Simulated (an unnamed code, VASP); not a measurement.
Two plane-wave programs on Au

```
Au
1.0
    -1.63769    1.63769    1.63769
     1.63769   -1.63769    1.63769
     3.27538    3.27538    0.00000
Au
2
Direct
  0.94275 0.94275 0.00000
  0.55725 0.55725 0.50000
```

Change from the starting cell: mode 5 (84.4 1/cm) frozen in, largest displacement +0.188 Å.

Alike in both runs: task single point; functional r2SCAN; k mesh 22 × 22 × 14; occupations gaussian, width 0.15 eV; no spin polarisation.

|  | VASP | unnamed code |
| --- | --- | --- |
| version | VASP 6.6.1 | unnamed code |
| potentials or method | VASP PAW PBE potentials, release 64 (Au) | scalar-relativistic, plane waves, PAW |
| plane-wave cutoff (eV) | 520 | 500 |
| valence electrons in the cell | 22 | 38 |

|  | VASP | unnamed code | unnamed code less VASP |
| --- | --- | --- | --- |
| gap on the k mesh at the Fermi level (eV) | none | none | - |
| pressure (GPa) | 5.0 | 4.7 | -0.32 |
| traceless stress, the component that is largest in VASP (GPa) | 6.32 | 6.29 | -0.032 |
| rms of the force components (eV/Å) | 0.569 | 0.562 | -0.0071 |

VASP's potentials were made for PBE, not for r2SCAN. Atom by atom the forces differ by 0.007 eV/Å (rms over components). A gap of «none» marks a metal or a gap that the smearing closes. VASP's potentials hold 22 valence electrons a cell and the unnamed code's 38, so a difference there can come from the potentials and not from the codes.

Spin-orbit coupling is off throughout.

Time and hardware:

- unnamed code: 43 s of wall time on 2 threads of an Intel Xeon at 2.7 GHz, started by `dft run input.yaml --threads 2 --pin off --max-ram 5120MiB --backend cpu --events-out ev --progress --plain --runs-dir out`.

Each run was timed once on a shared host, so it is rough. A time includes anything else that the run computed. The unnamed code was a development build. These times show the scale of the cost.
